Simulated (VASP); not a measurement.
# Sc (Fd-3m) in VASP: notebook

Runs on Sc. Level: PBE. Tasks: single point.

All numbers are computed with VASP 6.6.1; they aren't measurements. Logs are shortened: lines on timing, memory, paths and dates and some standing lists are left out, and cuts for length are marked.

## (1) The cell of the first run

The structure is cubic, space group Fd-3m (No. 227). The conventional cell has a = 6.487 Å, b = 6.487 Å, c = 6.487 Å, α = 90.00°, β = 90.00°, γ = 90.00°. Within 3.7 Å of Sc (site symmetry -43m) lie 4 Sc at 2.81 Å.

This isn't the form of Sc at room conditions, which is hcp.

## (2) Single point, PBE, collinear spin

File INCAR:

```
  ALGO = Normal
  EDIFF = 1E-6
  ENCUT = 520
  GGA = PE
  ISIF = 2
  ISMEAR = -1
  ISPIN = 2
  LASPH = True
  LCHARG = False
  LMAXMIX = 4
  LORBIT = 11
  LREAL = False
  LWAVE = False
  MAGMOM = 1 1
  NBANDS = 22
  NELM = 150
  PREC = Accurate
  SIGMA = 0.05
```

File KPOINTS:

```
k-points
0
Gamma
  14 14 14
```

File POSCAR:

```
Sc
1.0
    0.0000000000      3.2436802261      3.2436802261
    3.2436802261      0.0000000000      3.2436802261
    3.2436802261      3.2436802261      0.0000000000
Sc
2
Direct
    0.1250000000      0.1250000000      0.1250000000
    0.8750000000      0.8750000000      0.8750000000
```

Potentials or basis: VASP PAW PBE potentials, release 64 (Sc_sv).

The run is started by

```bash
cat potpaw_PBE.64/Sc_sv/POTCAR > POTCAR
mpirun -np 1 vasp_std > vasp.out
```

OUTCAR:

```text
EDIFF = 1E-6
   ENCUT = 520
   GGA = PE
   ISIF = 2
   ISMEAR = -1
   ISPIN = 2
   LASPH = True
   LORBIT = 11
   LREAL = False
   NELM = 150
   PREC = Accurate

 ion  position               nearest neighbor table
   1  0.125  0.125  0.125-   2 2.81   2 2.81   2 2.81   2 2.81
   2  0.875  0.875  0.875-   1 2.81   1 2.81   1 2.81   1 2.81

  LATTYP: Found a face centered cubic cell.
 ALAT       =     6.4873604522

  Lattice vectors:

 A1 = (   0.0000000000,   3.2436802261,   3.2436802261)
 A2 = (   3.2436802261,   0.0000000000,   3.2436802261)
 A3 = (   3.2436802261,   3.2436802261,   0.0000000000)

Analysis of symmetry for initial positions (statically):
=====================================================================
 Subroutine PRICEL returns:
 Original cell was already a primitive cell.

 Routine SETGRP: Setting up the symmetry group for a
 face centered cubic supercell.

 Subroutine GETGRP returns: Found 48 space group operations
 (whereof 12 operations were pure point group operations)
 out of a pool of 48 trial point group operations.

The static configuration has the point symmetry D_3d.
 The point group associated with its full space group is O_h .

Analysis of symmetry for dynamics (positions and initial velocities):
=====================================================================
 Subroutine PRICEL returns:
 Original cell was already a primitive cell.

 Routine SETGRP: Setting up the symmetry group for a
 face centered cubic supercell.

 Subroutine GETGRP returns: Found 48 space group operations
 (whereof 12 operations were pure point group operations)
 out of a pool of 48 trial point group operations.

The dynamic configuration has the point symmetry D_3d.
 The point group associated with its full space group is O_h .

Analysis of structural, dynamic, and magnetic symmetry:
=====================================================================
 Subroutine PRICEL returns:
 Original cell was already a primitive cell.

 Routine SETGRP: Setting up the symmetry group for a
 face centered cubic supercell.

 Subroutine GETGRP returns: Found 48 space group operations
 (whereof 12 operations were pure point group operations)
 out of a pool of 48 trial point group operations.

The overall configuration has the point symmetry D_3d.
 The point group associated with its full space group is O_h .

 Subroutine INISYM returns: Found 48 space group operations
 (whereof 12 operations are pure point group operations),
 and found     1 'primitive' translations

----------------------------------------------------------------------------------------

                                     Primitive cell

  volume of cell :      68.2565

  direct lattice vectors                    reciprocal lattice vectors
     0.000000000  3.243680226  3.243680226    -0.154145898  0.154145898  0.154145898
     3.243680226  0.000000000  3.243680226     0.154145898 -0.154145898  0.154145898
     3.243680226  3.243680226  0.000000000     0.154145898  0.154145898 -0.154145898

  length of vectors
     4.587256568  4.587256568  4.587256568     0.266988526  0.266988526  0.266988526

  position of ions in fractional coordinates (direct lattice)
     0.125000000  0.125000000  0.125000000
     0.875000000  0.875000000  0.875000000

  ion indices of the primitive-cell ions
   primitive index   ion index
                 1           1
                 2           2

----------------------------------------------------------------------------------------

 KPOINTS: k-points

Automatic generation of k-mesh.
 Grid dimensions read from file:
 generate k-points for:   14   14   14

 Generating k-lattice:

  Cartesian coordinates                     Fractional coordinates (reciprocal lattice)
    -0.011010421  0.011010421  0.011010421     0.071428571  0.000000000  0.000000000
     0.011010421 -0.011010421  0.011010421     0.000000000  0.071428571  0.000000000
     0.011010421  0.011010421 -0.011010421     0.000000000  0.000000000  0.071428571

  Length of vectors
     0.019070609  0.019070609  0.019070609

  Shift w.r.t. Gamma in fractional coordinates (k-lattice)
     0.000000000  0.000000000  0.000000000

 Subroutine IBZKPT returns following result:
 ===========================================

 Found    104 irreducible k-points:

 Following reciprocal coordinates:
            Coordinates               Weight
  0.000000  0.000000  0.000000      1.000000
  0.071429  0.000000  0.000000      8.000000
  0.142857  0.000000  0.000000      8.000000
  0.214286  0.000000  0.000000      8.000000
  0.285714  0.000000  0.000000      8.000000
  0.357143  0.000000  0.000000      8.000000
[... 16 lines left out ...]
  0.214286  0.142857  0.000000     24.000000
  0.285714  0.142857  0.000000     24.000000
 [... further k-points ...]
   k-points           NKPTS =    104   k-points in BZ     NKDIM =    104   number of bands    NBANDS=     22
   number of dos      NEDOS =    301   number of ions     NIONS =      2
   total plane-waves  NPLWV =  46656
   dimension x,y,z NGX =    36 NGY =   36 NGZ =   36
   dimension x,y,z NGXF=    72 NGYF=   72 NGZF=   72
   ions per type =               2
   NGX,Y,Z   is equivalent  to a cutoff of  13.05, 13.05, 13.05 a.u.
   NGXF,Y,Z  is equivalent  to a cutoff of  26.09, 26.09, 26.09 a.u.
 SYSTEM =  unknown system
   PREC   = accura    normal or accurate (medium, high low for compatibility)
   ISTART =      0    job   : 0-new  1-cont  2-samecut
   ICHARG =      2    charge: 1-file 2-atom 10-const
   ISPIN  =      2    spin polarized calculation?
   LNONCOLLINEAR =      F non collinear calculations
   LSORBIT =      F    spin-orbit coupling
   LASPH  =      T    aspherical Exc in radial PAW
   ENCUT  =  520.0 eV  38.22 Ry    6.18 a.u.   8.53  8.53  8.53*2*pi/ulx,y,z
   NELM   =    150;   NELMIN=  2; NELMDL= -5     # of ELM steps
   EDIFF  = 0.1E-05   stopping-criterion for ELM
   LREAL  =      F    real-space projection
   EDIFFG = 0.1E-04   stopping-criterion for IOM
   NSW    =      0    number of steps for IOM
   IBRION =     -1    ionic relax: 0-MD 1-quasi-New 2-CG
   NFREE  =      0    steps in history (QN), initial steepest desc. (CG)
   ISIF   =      2    stress and relaxation
   ISYM   =      2    0-nonsym 1-usesym 2-fastsym
   POTIM  = 0.5000    time-step for ionic-motion
   TEBEG  =    0.0;   TEEND  =   0.0 temperature during run
   PSTRESS=    0.0 pullay stress
   NELECT =      22.0000    total number of electrons
   NUPDOWN=      -1.0000    fix difference up-down
   EMIN   =  10.00;   EMAX   =-10.00  energy-range for DOS
   EFERMI =   0.00;   METHOD = LEGACY
   ISMEAR =    -1;   SIGMA  =   0.05  broadening in eV -4-tet -1-fermi 0-gaus
   EFERMI_NEDOS =   21; number of points for ismear=-14 and -15
   IALGO  =     38    algorithm
   IMIX   =      4    mixing-type and parameters
     AMIX     =   0.40;   BMIX     =  1.00
     AMIX_MAG =   1.60;   BMIX_MAG =  1.00
  volume/ion in A,a.u.               =      34.13       230.31
  Fermi-wavevector in a.u.,A,eV,Ry     =   1.122452  2.121126 17.141953  1.259898
  Thomas-Fermi vector in A             =   2.259112
   LORBIT       =     11    0 simple, 1 ext, 2 COOP (PROOUT), +10 PAW based schemes
   GGA     = PE    functional components
   LHFCALC =     F    Hartree Fock is set to
   AEXX    =    0.0000 exact exchange contribution
   IVDW    =     0    specifies the selected vdW correction
   LEPSILON=     F    determine dielectric tensor
   LRPA    =     F    only Hartree local field effects (RPA)
 spin polarized calculation
  energy-cutoff  :      520.00
  volume of cell :       68.26
 maximum number of plane-waves:      1862
 NGX is ok and might be reduce to    36

 number of electron      21.9999998 magnetization       0.0053569

 Free energy of the ion-electron system (eV)
  ---------------------------------------------------
  ext. energy  EPLUGINS =         0.00000000
  ---------------------------------------------------
  free energy    TOTEN  =        -8.54030869 eV

  energy without entropy =       -8.49545156  energy(sigma->0) =       -8.51788013

 E-fermi :   1.8009     XC(G=0):  -8.4429

 val. band max:        1.8004769889   @ k =   0.4286   0.2857   0.1429
 cond. band min:       1.8012735772   @ k =   0.2143   0.0714   0.0000
 fundamental gap:      0.0007965883
 Fermi energy:         1.8008790564

 spin component 1

 k-point     1 :       0.0000    0.0000    0.0000
  band No.  band energies     occupation
      1     -48.1516      1.00000
      2     -47.9311      1.00000
      3     -26.9211      1.00000
      4     -26.9211      1.00000
      5     -26.9211      1.00000
      6     -26.5220      1.00000
[... 14 lines left out ...]
     21      10.7970      0.00000
     22      10.8419      0.00000

 k-point     2 :       0.0714    0.0000    0.0000
  band No.  band energies     occupation
      1     -48.1495      1.00000
      2     -47.9332      1.00000
      3     -26.9236      1.00000
      4     -26.9236      1.00000
      5     -26.9209      1.00000
      6     -26.5227      1.00000
[... 14 lines left out ...]
     21      10.4868      0.00000
     22      10.4868      0.00000

 k-point     3 :       0.1429    0.0000    0.0000
  band No.  band energies     occupation
      1     -48.1436      1.00000
      2     -47.9393      1.00000
      3     -26.9304      1.00000
      4     -26.9304      1.00000
      5     -26.9203      1.00000
      6     -26.5246      1.00000
[... 14 lines left out ...]
     21      10.0160      0.00000
     22      10.0160      0.00000
[... 476 lines left out ...]
 k-point    23 :       0.2143    0.1429    0.0000
  band No.  band energies     occupation
      1     -48.1336      1.00000
      2     -47.9493      1.00000
      3     -26.9511      1.00000
      4     -26.9510      1.00000
      5     -26.8936      1.00000
      6     -26.5530      1.00000
[... 14 lines left out ...]
     21       8.5382      0.00000
     22       9.4451      0.00000

 k-point    24 :       0.2857    0.1429    0.0000
  band No.  band energies     occupation
      1     -48.1235      1.00000
      2     -47.9596      1.00000
      3     -26.9628      1.00000
      4     -26.9610      1.00000
      5     -26.8860      1.00000
      6     -26.5617      1.00000
[... 14 lines left out ...]
     21       8.1441      0.00000
     22       8.8571      0.00000

 [... further k-points ...]

 spin component 2

 k-point     1 :       0.0000    0.0000    0.0000
  band No.  band energies     occupation
      1     -48.1501      1.00000
      2     -47.9296      1.00000
      3     -26.9195      1.00000
      4     -26.9195      1.00000
      5     -26.9195      1.00000
      6     -26.5205      1.00000
[... 14 lines left out ...]
     21      10.7983      0.00000
     22      10.8418      0.00000

 k-point     2 :       0.0714    0.0000    0.0000
  band No.  band energies     occupation
      1     -48.1480      1.00000
      2     -47.9317      1.00000
      3     -26.9220      1.00000
      4     -26.9220      1.00000
      5     -26.9193      1.00000
      6     -26.5212      1.00000
[... 14 lines left out ...]
     21      10.4882      0.00000
     22      10.4887      0.00000

 k-point     3 :       0.1429    0.0000    0.0000
  band No.  band energies     occupation
      1     -48.1421      1.00000
      2     -47.9378      1.00000
      3     -26.9289      1.00000
      4     -26.9289      1.00000
      5     -26.9188      1.00000
      6     -26.5231      1.00000
[... 14 lines left out ...]
     21      10.0175      0.00000
     22      10.0312      0.00000
[... 476 lines left out ...]
 k-point    23 :       0.2143    0.1429    0.0000
  band No.  band energies     occupation
      1     -48.1321      1.00000
      2     -47.9478      1.00000
      3     -26.9496      1.00000
      4     -26.9494      1.00000
      5     -26.8920      1.00000
      6     -26.5515      1.00000
[... 14 lines left out ...]
     21       8.5397      0.00000
     22       9.4466      0.00000

 k-point    24 :       0.2857    0.1429    0.0000
  band No.  band energies     occupation
      1     -48.1220      1.00000
      2     -47.9581      1.00000
      3     -26.9612      1.00000
      4     -26.9594      1.00000
      5     -26.8844      1.00000
      6     -26.5602      1.00000
[... 14 lines left out ...]
     21       8.1456      0.00000
     22       8.8585      0.00000

 [... further k-points ...]

------------------------ aborting loop because EDIFF is reached ----------------------------------------

  FORCE on cell =-STRESS in cart. coord.  units (eV):
  Direction    XX          YY          ZZ          XY          YZ          ZX
  --------------------------------------------------------------------------------------
  -------------------------------------------------------------------------------------
  Total        0.0189548      0.0189548      0.0189548      0.0000000      0.0000000      0.0000000
  in kB        0.4449229      0.4449229      0.4449229      0.0000000      0.0000000      0.0000000
  external PRESSURE =       0.4449229 kB  Pullay stress =       0.0000000 kB

 VOLUME and BASIS-vectors are now :
 -----------------------------------------------------------------------------
  energy-cutoff  :      520.00
  volume of cell :       68.26
      direct lattice vectors                 reciprocal lattice vectors
     0.000000000  3.243680226  3.243680226    -0.154145898  0.154145898  0.154145898
     3.243680226  0.000000000  3.243680226     0.154145898 -0.154145898  0.154145898
     3.243680226  3.243680226  0.000000000     0.154145898  0.154145898 -0.154145898

 POSITION                                       TOTAL-FORCE (eV/Angst)
 -----------------------------------------------------------------------------------
      0.81092      0.81092      0.81092        -0.000000     -0.000000     -0.000000
      5.67644      5.67644      5.67644         0.000000      0.000000      0.000000
 -----------------------------------------------------------------------------------
    total drift:                                0.000000      0.000000      0.000000

  FREE ENERGIE OF THE ION-ELECTRON SYSTEM (eV)
  ---------------------------------------------------
  free  energy   TOTEN  =        -8.5403086880 eV

  energy  without entropy=       -8.4954515633  energy(sigma->0) =       -8.51788013

 total charge

# of ion       s       p       d       tot
------------------------------------------
    1        2.314   6.011   1.155   9.479
    2        2.314   6.011   1.155   9.479
--------------------------------------------------
tot          4.627  12.022   2.310  18.959

 magnetization (x)

# of ion       s       p       d       tot
------------------------------------------
    1        0.000   0.000   0.002   0.002
    2        0.000   0.000   0.002   0.002
--------------------------------------------------
tot          0.000   0.000   0.003   0.004
```

Wall time 5.6 min (1 thread of Intel Xeon Platinum 8259CL at 2.50GHz (Skylake/Cascade Lake), shared host); peak memory 0.38 GiB.

What came out:

| Item | Value |
| --- | --- |
| Free energy | -8.5403 eV |
| Pressure | 0.0 GPa |
| Band gap on the k mesh | zero (filled and empty bands overlap) |
| Net moment | 0.01 μB per cell |
| Valence electrons inside the program's atomic spheres | Sc 9.48 |

(Continued in part 2 of 2.)
